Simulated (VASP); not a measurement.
Here is a VASP 6.6.1 calculation.

INCAR

```
  PREC = Accurate
  ENCUT = 600
  EDIFF = 1E-6
  ISMEAR = 0
  SIGMA = 0.01
  LREAL = F
  LASPH = T
  NELM = 120
  ALGO = Normal
  ISIF = 2
  LWAVE = F
  LCHARG = F
  GGA = PE
  NBANDS = 11
  GGA_COMPAT = F
```

KPOINTS

```
regular mesh
0
Gamma
  6 6 6
```

The input POSCAR:

```
BeS
1.0
    0.0000000000      2.3172971951      2.3172971951
    2.3172971951      0.0000000000      2.3172971951
    2.3172971951      2.3172971951      0.0000000000
Be S
1 1
Direct
    0.0000000000      0.0000000000      0.0000000000
    0.5000000000      0.5000000000      0.5000000000
```

Potentials or basis: VASP PAW PBE potentials, release 64 (Be, S).

Launch:

```bash
$ cat potpaw_PBE.64/Be/POTCAR potpaw_PBE.64/S/POTCAR > POTCAR
$ mpirun -np 1 vasp_std > vasp.out
```

Problem. What does it give for the band gap on the k mesh?

Solution. 0.98 eV, indirect (least direct gap 4.14 eV).

Problem. Predict the pressure.

Solution. -0.2 GPa.

A k mesh can miss the band edges. PBE gaps usually lie below the measured ones, often by a third to a half.

Time and hardware: the PBE single point behind this (2 atoms in its input) needed 12 s of wall time on one MPI rank of Intel Xeon 8259CL. The host was shared with other jobs, which can slow a run.
